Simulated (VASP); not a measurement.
# GaN (Pmn2_1) in VASP: a series of runs

Runs on GaN. Level: r2SCAN. Tasks: single point.

Program: VASP 6.6.1. These are calculated values, not measurements. Logs are shortened: lines on timing, memory, paths and dates and some standing lists are left out, and cuts for length are marked.

## (1) The cell of the first run

It takes space group Pmn2_1 (No. 31, orthorhombic). Conventional cell: a = 3.187 Å, b = 10.561 Å, c = 4.507 Å, α = 90.00°, β = 90.00°, γ = 90.00°. Ga (site symmetry m) has 3 N at 1.95 Å within 2.6 Å. Ga (site symmetry m) has 4 N at 1.95 Å within 2.6 Å. Within 2.6 Å of Ga (site symmetry m) lie 4 N at 1.95 Å. N (site symmetry m) has 4 Ga at 1.95 Å within 2.6 Å. N (site symmetry m) has 4 Ga at 1.95 Å within 2.6 Å. Within 2.6 Å of N (site symmetry m) lie 3 Ga at 1.95 Å.

## (2) Single point, r2SCAN (the distance across one plane changed)

POSCAR

```
GaN
1.0
    4.5070012150      0.0000000000      0.0000000000
    0.0000000000      2.2535006075     -2.2535006075
    0.0000000000      7.4676086037      7.4676086037
Ga N
6 6
Direct
    0.0000000000      0.0000000000      0.8298525438
    0.5000000000      0.5000000000      0.0754274235
    0.0000000000      0.0000000000      0.2263124476
    0.5000000000      0.5000000000      0.3771974716
    0.0000000000      0.0000000000      0.5280824957
    0.5000000000      0.5000000000      0.6789675197
    0.7500000000      0.0000000000      0.3771974716
    0.2500000000      0.5000000000      0.5280824957
    0.7500000000      0.0000000000      0.6789675197
    0.2500000000      0.5000000000      0.8298525438
    0.7500000000      0.0000000000      0.0754274235
    0.2500000000      0.5000000000      0.2263124476
```

INCAR.step1

```
SYSTEM = GaN
PREC = Accurate ; ENCUT = 520
ISMEAR = 0 ; SIGMA = 0.05
LREAL = .False. ; LASPH = .True.
NELM = 80 ; NBANDS = 66
GGA = PE ; ALGO = Normal
EDIFF = 1E-4 ; LWAVE = .True.
LCHARG = .False.
```

INCAR.step2

```
SYSTEM = GaN
PREC = Accurate ; ENCUT = 520
EDIFF = 1E-6 ; ISMEAR = 0
SIGMA = 0.05 ; LREAL = .False.
LASPH = .True. ; NELM = 80
ALGO = Normal ; ISIF = 2
LWAVE = .False. ; LCHARG = .False.
METAGGA = R2SCAN ; LMIXTAU = .True.
NBANDS = 66 ; ISTART = 1
```

KPOINTS

```
Automatic mesh
0
Gamma
  6 8 3
  0 0 0
```

Potentials or basis: VASP PAW PBE potentials, release 64 (Ga_d, N).

Command:

```console
cat potpaw_PBE.64/Ga_d/POTCAR potpaw_PBE.64/N/POTCAR > POTCAR
cp INCAR.step1 INCAR
mpirun -np 1 vasp_std > vasp.out
cp INCAR.step2 INCAR
mpirun -np 1 vasp_std > vasp.out
```

OUTCAR:

```text
SYSTEM = GaN
   PREC = Accurate
   ENCUT = 520
   EDIFF = 1E-6
   ISMEAR = 0
   LREAL = .False.
   LASPH = .True.
   NELM = 80
   ISIF = 2
   METAGGA = R2SCAN
   ISTART = 1

 ion  position               nearest neighbor table
   1  0.000  0.000  0.830-  10 1.95  10 1.95   9 1.95
   2  0.500  0.500  0.075-  11 1.95  11 1.95  12 1.95
   3  0.000  0.000  0.226-   7 1.95  12 1.95  12 1.95  11 1.95
   4  0.500  0.500  0.377-  12 1.95   7 1.95   7 1.95   8 1.95
   5  0.000  0.000  0.528-   9 1.95   8 1.95   8 1.95   7 1.95
   6  0.500  0.500  0.679-   8 1.95   9 1.95   9 1.95  10 1.95
   7  0.750  0.000  0.377-   3 1.95   4 1.95   4 1.95   5 1.95
   8  0.250  0.500  0.528-   6 1.95   5 1.95   5 1.95   4 1.95
   9  0.750  0.000  0.679-   5 1.95   6 1.95   6 1.95   1 1.95
  10  0.250  0.500  0.830-   1 1.95   1 1.95   6 1.95
  11  0.750  0.000  0.075-   2 1.95   2 1.95   3 1.95
  12  0.250  0.500  0.226-   4 1.95   3 1.95   3 1.95   2 1.95

  LATTYP: Found a simple orthorhombic cell.
 ALAT       =     3.1869311219
 B/A-ratio  =     1.4142135624
 C/A-ratio  =     3.3137814913

  Lattice vectors:

 A1 = (   0.0000000000,  -2.2535006075,   2.2535006075)
 A2 = (   4.5070012150,   0.0000000000,   0.0000000000)
 A3 = (   0.0000000000,   7.4676086037,   7.4676086037)

Analysis of symmetry for initial positions (statically):
=====================================================================
 Subroutine PRICEL returns:
 Original cell was already a primitive cell.

 Routine SETGRP: Setting up the symmetry group for a
 simple orthorhombic supercell.

 Subroutine GETGRP returns: Found  4 space group operations
 (whereof  2 operations were pure point group operations)
 out of a pool of  8 trial point group operations.

The static configuration has the point symmetry C_1h.
 The point group associated with its full space group is C_2v.

Analysis of symmetry for dynamics (positions and initial velocities):
=====================================================================
 Subroutine PRICEL returns:
 Original cell was already a primitive cell.

 Routine SETGRP: Setting up the symmetry group for a
 simple orthorhombic supercell.

 Subroutine GETGRP returns: Found  4 space group operations
 (whereof  2 operations were pure point group operations)
 out of a pool of  8 trial point group operations.

The dynamic configuration has the point symmetry C_1h.
 The point group associated with its full space group is C_2v.

 Subroutine INISYM returns: Found  4 space group operations
 (whereof  2 operations are pure point group operations),
 and found     1 'primitive' translations

----------------------------------------------------------------------------------------

                                     Primitive cell

  volume of cell :     151.6900

  direct lattice vectors                    reciprocal lattice vectors
     4.507001215  0.000000000  0.000000000     0.221877020  0.000000000  0.000000000
     0.000000000  2.253500607 -2.253500607     0.000000000  0.221877020 -0.221877020
     0.000000000  7.467608604  7.467608604     0.000000000  0.066955839  0.066955839

  length of vectors
     4.507001215  3.186931122 10.560793366     0.221877020  0.313781491  0.094689856

  position of ions in fractional coordinates (direct lattice)
     0.000000000  0.000000000  0.829852544
     0.500000000  0.500000000  0.075427424
     0.000000000  0.000000000  0.226312448
     0.500000000  0.500000000  0.377197472
     0.000000000  0.000000000  0.528082496
     0.500000000  0.500000000  0.678967520
     0.750000000  0.000000000  0.377197472
     0.250000000  0.500000000  0.528082496
     0.750000000  0.000000000  0.678967520
     0.250000000  0.500000000  0.829852544
     0.750000000  0.000000000  0.075427424
     0.250000000  0.500000000  0.226312448

  ion indices of the primitive-cell ions
   primitive index   ion index
                 1           1
                 2           2
                 3           3
                 4           4
                 5           5
                 6           6
                 7           7
                 8           8
                 9           9
                10          10
                11          11
                12          12

----------------------------------------------------------------------------------------

 KPOINTS: Automatic mesh

Automatic generation of k-mesh.
 Grid dimensions read from file:
 generate k-points for:    6    8    3

 Generating k-lattice:

  Cartesian coordinates                     Fractional coordinates (reciprocal lattice)
     0.036979503  0.000000000  0.000000000     0.166666667  0.000000000  0.000000000
     0.000000000  0.027734628 -0.027734628     0.000000000  0.125000000  0.000000000
     0.000000000  0.022318613  0.022318613     0.000000000  0.000000000  0.333333333

  Length of vectors
     0.036979503  0.039222686  0.031563285

  Shift w.r.t. Gamma in fractional coordinates (k-lattice)
[... 40 lines left out ...]
   NSW    =      0    number of steps for IOM
   IBRION =     -1    ionic relax: 0-MD 1-quasi-New 2-CG
   NFREE  =      0    steps in history (QN), initial steepest desc. (CG)
   ISIF   =      2    stress and relaxation
   ISYM   =      2    0-nonsym 1-usesym 2-fastsym
   POTIM  = 0.5000    time-step for ionic-motion
   TEBEG  =    0.0;   TEEND  =   0.0 temperature during run
   PSTRESS=    0.0 pullay stress
   NELECT =     108.0000    total number of electrons
   NUPDOWN=      -1.0000    fix difference up-down
   EMIN   =  10.00;   EMAX   =-10.00  energy-range for DOS
   EFERMI =   0.00;   METHOD = LEGACY
   ISMEAR =     0;   SIGMA  =   0.05  broadening in eV -4-tet -1-fermi 0-gaus
   EFERMI_NEDOS =   21; number of points for ismear=-14 and -15
   IALGO  =     38    algorithm
   IMIX   =      4    mixing-type and parameters
     AMIX     =   0.40;   BMIX     =  1.00
     AMIX_MAG =   1.60;   BMIX_MAG =  1.00
  volume/ion in A,a.u.               =      12.64        85.30
  Fermi-wavevector in a.u.,A,eV,Ry     =   1.461831  2.762460 29.074961  2.136949
  Thomas-Fermi vector in A             =   2.578116
   LORBIT       =      0    0 simple, 1 ext, 2 COOP (PROOUT), +10 PAW based schemes
   METAGGA = R2SCAN    functional components
   LHFCALC =     F    Hartree Fock is set to
   AEXX    =    0.0000 exact exchange contribution
   IVDW    =     0    specifies the selected vdW correction
   LEPSILON=     F    determine dielectric tensor
   LRPA    =     F    only Hartree local field effects (RPA)
 non-spin polarized calculation
 Gauss-broadening in eV      SIGMA  =   0.05
  energy-cutoff  :      520.00
  volume of cell :      151.69
 maximum number of plane-waves:      4122
 NGX is ok and might be reduce to    36
   NGX = 17   NGY = 11   NGZ = 39

 number of electron     107.9999995 magnetization

 Free energy of the ion-electron system (eV)
  ---------------------------------------------------
  ext. energy  EPLUGINS =         0.00000000
  ---------------------------------------------------
  free energy    TOTEN  =      -128.58604810 eV

  energy without entropy =     -128.58604810  energy(sigma->0) =     -128.58604810

 E-fermi :   4.2510     XC(G=0): -11.9810

 val. band max:        4.0397984472   @ k =   0.0000   0.0000   0.0000
 cond. band min:       5.3301363851   @ k =   0.0000   0.0000   0.0000
 fundamental gap:      1.2903379379
 Fermi energy:         4.2510042053

 k-point     1 :       0.0000    0.0000    0.0000
  band No.  band energies     occupation
      1     -12.6473      2.00000
      2     -12.1853      2.00000
      3     -11.8247      2.00000
      4     -11.6715      2.00000
      5     -11.1693      2.00000
      6     -11.1153      2.00000
[... 58 lines left out ...]
     65      13.2500      0.00000
     66      14.0885      0.00000

 k-point     2 :       0.1667    0.0000    0.0000
  band No.  band energies     occupation
      1     -12.5575      2.00000
      2     -12.1436      2.00000
      3     -11.8313      2.00000
      4     -11.7059      2.00000
      5     -11.1648      2.00000
      6     -11.1165      2.00000
[... 1576 lines left out ...]
     65      13.2559      0.00000
     66      13.2559      0.00000

 [... further k-points ...]

------------------------ aborting loop because EDIFF is reached ----------------------------------------

  FORCE on cell =-STRESS in cart. coord.  units (eV):
  Direction    XX          YY          ZZ          XY          YZ          ZX
  --------------------------------------------------------------------------------------
  -------------------------------------------------------------------------------------
  Total       -4.0105957     -5.7217333     -5.7217333      0.0000000     -3.4593346      0.0000000
  in kB      -42.3606459    -60.4339934    -60.4339934      0.0000000    -36.5381245      0.0000000
  external PRESSURE =     -54.4095442 kB  Pullay stress =       0.0000000 kB

 VOLUME and BASIS-vectors are now :
 -----------------------------------------------------------------------------
  energy-cutoff  :      520.00
  volume of cell :      151.69
      direct lattice vectors                 reciprocal lattice vectors
     4.507001215  0.000000000  0.000000000     0.221877020  0.000000000  0.000000000
     0.000000000  2.253500607 -2.253500607     0.000000000  0.221877020 -0.221877020
     0.000000000  7.467608604  7.467608604     0.000000000  0.066955839  0.066955839

 POSITION                                       TOTAL-FORCE (eV/Angst)
 -----------------------------------------------------------------------------------
      0.00000      6.19701      6.19701         1.421404      0.271294      0.271294
      2.25350      1.69001     -0.56349         1.421404     -0.271294     -0.271294
      0.00000      1.69001      1.69001        -0.221383     -0.399018     -0.399018
      2.25350      3.94351      1.69001         0.133896      0.011147      0.011147
      0.00000      3.94351      3.94351         0.133896     -0.011147     -0.011147
      2.25350      6.19701      3.94351        -0.221383      0.399018      0.399018
      3.38025      2.81676      2.81676        -0.040365      0.152387      0.152387
      1.12675      5.07026      2.81676        -0.040365     -0.152387     -0.152387
      3.38025      5.07026      5.07026        -0.381493      0.269376      0.269376
      1.12675      7.32376      5.07026        -0.912059      0.922560      0.922560
      3.38025      0.56326      0.56326        -0.912059     -0.922560     -0.922560
      1.12675      2.81676      0.56326        -0.381493     -0.269376     -0.269376
 -----------------------------------------------------------------------------------
    total drift:                               -0.012846     -0.000904     -0.000904

  FREE ENERGIE OF THE ION-ELECTRON SYSTEM (eV)
  ---------------------------------------------------
  free  energy   TOTEN  =      -128.5860481033 eV

  energy  without entropy=     -128.5860481033  energy(sigma->0) =     -128.58604810
```

It took 34 min on 1 thread of Intel Xeon 8259CL, shared host; peak memory 0.46 GiB.

Results:

* Free energy: -128.5860 eV
* Pressure: -5.4 GPa
* Largest force: 1.592 eV/Å
* Band gap on the k mesh: 1.29 eV

Forces on the atoms (eV/Å):
```
Ga   1.421  0.271  0.271
Ga   1.421 -0.271 -0.271
Ga  -0.221 -0.399 -0.399
Ga   0.134  0.011  0.011
Ga   0.134 -0.011 -0.011
Ga  -0.221  0.399  0.399
N   -0.040  0.152  0.152
N   -0.040 -0.152 -0.152
N   -0.381  0.269  0.269
N   -0.912  0.923  0.923
N   -0.912 -0.923 -0.923
N   -0.381 -0.269 -0.269
```

Levels at points of the mesh, in eV from the valence-band top:
```tsv
k point	band 51	band 52	band 53	band 54	band 55	band 56	band 57	band 58
(0.00, 0.00, 0.00)	-0.18	-0.03	-0.01	0.00	1.29	2.78	4.45	4.64
(0.50, 0.00, 0.00)	-0.60	-0.60	-0.51	-0.51	3.43	3.43	5.28	5.28
(0.00, 0.50, 0.00)	-1.88	-1.88	-0.62	-0.62	3.69	3.69	4.34	4.34
(0.50, 0.50, 0.00)	-1.24	-1.24	-0.54	-0.54	3.36	3.36	6.27	6.27
```

Caveat: the cell differs from its parent crystal (the distance across one plane changed); the cell stands under tension; the PAW data sets were made with another functional, which shifts forces and pressure a little.

## (3) Single point, r2SCAN (the distance across one plane changed)

POSCAR

```
GaN
1.0
    4.5070012150      0.0000000000      0.0000000000
    0.0000000000      2.2535006075     -2.2535006075
    0.0000000000      7.8211619943      7.8211619943
Ga N
6 6
Direct
    0.0000000000      0.0000000000      0.7923392969
    0.5000000000      0.5000000000      0.0720177484
    0.0000000000      0.0000000000      0.2160820581
    0.5000000000      0.5000000000      0.3601463678
    0.0000000000      0.0000000000      0.5042106775
    0.5000000000      0.5000000000      0.6482749872
    0.7500000000      0.0000000000      0.3601463678
    0.2500000000      0.5000000000      0.5042106775
    0.7500000000      0.0000000000      0.6482749872
    0.2500000000      0.5000000000      0.7923392969
    0.7500000000      0.0000000000      0.0720177484
    0.2500000000      0.5000000000      0.2160820581
```

INCAR.step1

```
SYSTEM = GaN
  ALGO = Normal
  EDIFF = 1E-4
  ENCUT = 520
  GGA = PE
  ISMEAR = 0
  LASPH = .TRUE.
  LCHARG = .FALSE.
  LREAL = .FALSE.
  LWAVE = .TRUE.
  NBANDS = 66
  NELM = 100
  PREC = Accurate
  SIGMA = 0.05
```

INCAR.step2

```
SYSTEM = GaN
  ALGO = Normal
  EDIFF = 1E-7
  ENCUT = 520
  ISIF = 2
  ISMEAR = 0
  ISTART = 1
  LASPH = .TRUE.
  LCHARG = .FALSE.
  LMIXTAU = .TRUE.
  LREAL = .FALSE.
  LWAVE = .FALSE.
  METAGGA = R2SCAN
  NBANDS = 66
  NELM = 100
  PREC = Accurate
  SIGMA = 0.05
```

KPOINTS

```
k-points
0
G
  6 8 3
  0 0 0
```

Potentials or basis: VASP PAW PBE potentials, release 64 (Ga_d, N).

Command:

```console
cat potpaw_PBE.64/Ga_d/POTCAR potpaw_PBE.64/N/POTCAR > POTCAR
cp INCAR.step1 INCAR
mpirun -np 1 vasp_std > vasp.out
cp INCAR.step2 INCAR
mpirun -np 1 vasp_std > vasp.out
```

Wall time 49 min (1 thread of Intel Xeon 8259CL, shared host); peak memory 0.48 GiB.

Results (log left out):

```yaml
Free_energy: -127.6436 eV
Pressure: -4.9 GPa
Largest_force: 2.155 eV/Å
Band_gap_on_the_k_mesh: 1.02 eV
```

Forces in eV/Å, atoms in the order of the input:
```
Ga   2.086 -0.383 -0.383
Ga   2.086  0.383  0.383
Ga  -0.330 -0.399 -0.399
Ga   0.172  0.022  0.022
Ga   0.172 -0.022 -0.022
Ga  -0.330  0.399  0.399
N   -0.051  0.205  0.205
N   -0.051 -0.205 -0.205
N   -0.521  0.315  0.315
N   -1.357  0.713  0.713
N   -1.357 -0.713 -0.713
N   -0.521 -0.315 -0.315
```

Stress tensor (GPa, compression positive):
```
-5.08  0.00  0.00
 0.00 -4.85 -1.64
 0.00 -1.64 -4.85
```

Levels at points of the mesh, in eV from the valence-band top:
```
           k point  band 51  band 52  band 53  band 54  band 55  band 56  band 57  band 58
(0.00, 0.00, 0.00)    -0.12    -0.07    -0.03     0.00     1.02     2.37     4.14     4.48
(0.50, 0.00, 0.00)    -0.54    -0.54    -0.39    -0.39     2.82     2.82     5.23     5.23
(0.00, 0.50, 0.00)    -1.87    -1.87    -0.32    -0.32     3.10     3.10     4.23     4.24
(0.50, 0.50, 0.00)    -1.31    -1.31    -0.30    -0.30     2.80     2.80     6.10     6.10
```

Caveat: the cell differs from its parent crystal (the distance across one plane changed); the cell stands under tension; the PAW data sets were made with another functional, which shifts forces and pressure a little.

## (4) Single point, r2SCAN (the distance across one plane changed)

POSCAR

```
GaN
1.0
    4.5070012150      0.0000000000      0.0000000000
    0.0000000000      2.2535006075     -2.2535006075
    0.0000000000      7.2908319084      7.2908319084
Ga N
6 6
Direct
    0.0000000000      0.0000000000      0.8499735110
    0.5000000000      0.5000000000      0.0772562698
    0.0000000000      0.0000000000      0.2317997180
    0.5000000000      0.5000000000      0.3863431663
    0.0000000000      0.0000000000      0.5408866145
    0.5000000000      0.5000000000      0.6954300628
    0.7500000000      0.0000000000      0.3863431663
    0.2500000000      0.5000000000      0.5408866145
    0.7500000000      0.0000000000      0.6954300628
    0.2500000000      0.5000000000      0.8499735110
    0.7500000000      0.0000000000      0.0772562698
    0.2500000000      0.5000000000      0.2317997180
```

INCAR.step1

```
PREC = Accurate
ENCUT = 520
ISMEAR = 0
SIGMA = 0.05
LREAL = F
LASPH = T
NELM = 60
NBANDS = 66
GGA = PE
ALGO = Normal
EDIFF = 1E-4
LWAVE = T
LCHARG = F
```

INCAR.step2

```
PREC = Accurate
ENCUT = 520
EDIFF = 1E-6
ISMEAR = 0
SIGMA = 0.05
LREAL = F
LASPH = T
NELM = 60
ALGO = Normal
ISIF = 2
LWAVE = F
LCHARG = T
METAGGA = R2SCAN
LMIXTAU = T
LELF = T
LVHAR = T
NBANDS = 66
ISTART = 1
```

KPOINTS

```
Automatic mesh
0
Gamma
  6 8 3
```

Command:

```console
cat potpaw_PBE.64/Ga_d/POTCAR potpaw_PBE.64/N/POTCAR > POTCAR
cp INCAR.step1 INCAR
mpirun -np 1 vasp_std > vasp.out
cp INCAR.step2 INCAR
mpirun -np 1 vasp_std > vasp.out
```

Wall time 22 min (1 thread of Intel Xeon 8259CL, shared host); peak memory 0.45 GiB.

Results (log left out):

| Property | Result |
| --- | --- |
| Free energy | -129.3007 eV |
| Pressure | -5.5 GPa |
| Largest force | 1.578 eV/Å |
| Band gap on the k mesh | 1.47 eV |

Forces on the atoms (eV/Å):
```
Ga   0.914  0.630  0.630
Ga   0.914 -0.630 -0.630
Ga  -0.152 -0.378 -0.378
Ga   0.109  0.009  0.009
Ga   0.109 -0.009 -0.009
Ga  -0.152  0.378  0.378
N   -0.033  0.117  0.117
N   -0.033 -0.117 -0.117
N   -0.288  0.235  0.235
N   -0.551  1.046  1.046
N   -0.551 -1.046 -1.046
N   -0.288 -0.235 -0.235
```

Stress tensor (GPa, compression positive):
```
-3.83  0.00  0.00
 0.00 -6.35 -4.50
 0.00 -4.50 -6.35
```

Levels at points of the mesh, in eV from the valence-band top:
```csv
k point,band 52,band 53,band 54,band 55,band 56,band 57
"(0.00, 0.00, 0.00)",-0.05,-0.02,0.00,1.47,3.07,4.65
"(0.50, 0.00, 0.00)",-0.68,-0.61,-0.61,3.85,3.85,5.29
"(0.00, 0.50, 0.00)",-1.95,-0.85,-0.84,4.07,4.07,4.39
"(0.50, 0.50, 0.00)",-1.21,-0.71,-0.71,3.78,3.78,6.41
```

Caveat: the cell differs from its parent crystal (the distance across one plane changed); the cell stands under tension; the PAW data sets were made with another functional, which shifts forces and pressure a little.

## (5) Overview

| cell | gap on the mesh (eV) | pressure (GPa) | largest force (eV/Å) |
| --- | --- | --- | --- |
| a = 4.507, b = 3.187, c = 10.561 Å, 12 atoms | 1.29 | -5.4 | 1.59 |
| a = 4.507, b = 3.187, c = 11.061 Å, 12 atoms | 1.02 | -4.9 | 2.16 |
| a = 4.507, b = 3.187, c = 10.311 Å, 12 atoms | 1.47 | -5.5 | 1.58 |

Alike in all rows: task single point; level r2SCAN; potentials or basis VASP PAW PBE potentials, release 64 (Ga_d, N); no spin polarisation; k mesh 6 × 8 × 3; cutoff (eV) 520; smearing gaussian 0.05 eV.

Caveats: the cell stands under tension; the PAW data sets were made with another functional, which shifts forces and pressure a little.

Total energies depend on the potentials used, so only differences within one code and one set of settings carry meaning.
